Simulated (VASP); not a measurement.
Input of a VASP 6.6.1 run:

Contents of INCAR:

```
SYSTEM = CmP
ALGO = Normal
EDIFF = 1E-6
ENCUT = 520
GGA = PE
ISIF = 2
ISMEAR = 0
ISPIN = 2
LASPH = .TRUE.
LCHARG = .TRUE.
LELF = .TRUE.
LMAXMIX = 6
LORBIT = 11
LREAL = .FALSE.
LVHAR = .TRUE.
LWAVE = .FALSE.
MAGMOM = 7 0
NBANDS = 22
NELM = 150
PREC = Accurate
SIGMA = 0.05
```

The input KPOINTS:

```
k-points
0
G
  10 10 10
  0 0 0
```

POSCAR

```
CmP
1.0
    3.5921376767      0.0000000000      0.0000000000
    0.0000000000      3.5921376767      0.0000000000
    0.0000000000      0.0000000000      3.5921376767
Cm P
1 1
Direct
    0.0000000000      0.0000000000      0.0000000000
    0.5000000000      0.5000000000      0.5000000000
```

Potentials or basis: VASP PAW PBE potentials, release 64 (Cm, P).

Run with:

```sh
$ cat potpaw_PBE.64/Cm/POTCAR potpaw_PBE.64/P/POTCAR > POTCAR
$ mpirun -np 1 vasp_std > vasp.out
```

**Question.** Predict the pressure.

**Answer.** -5.9 GPa.

**Question.** What does it give for the band gap on the k mesh?

**Answer.** Zero (filled and empty bands overlap).

Caveat: the magnetic or orbital state may not be the lowest; the cell stands under tension; spin-orbit coupling is left out, which moves the levels of the heavy elements.

Time and hardware: the PBE single point behind this (2 atoms in its input) took 77 s of wall time on one MPI rank of Intel Xeon 6975P-C (Granite Rapids). The host was shared with other jobs, which can slow a run.
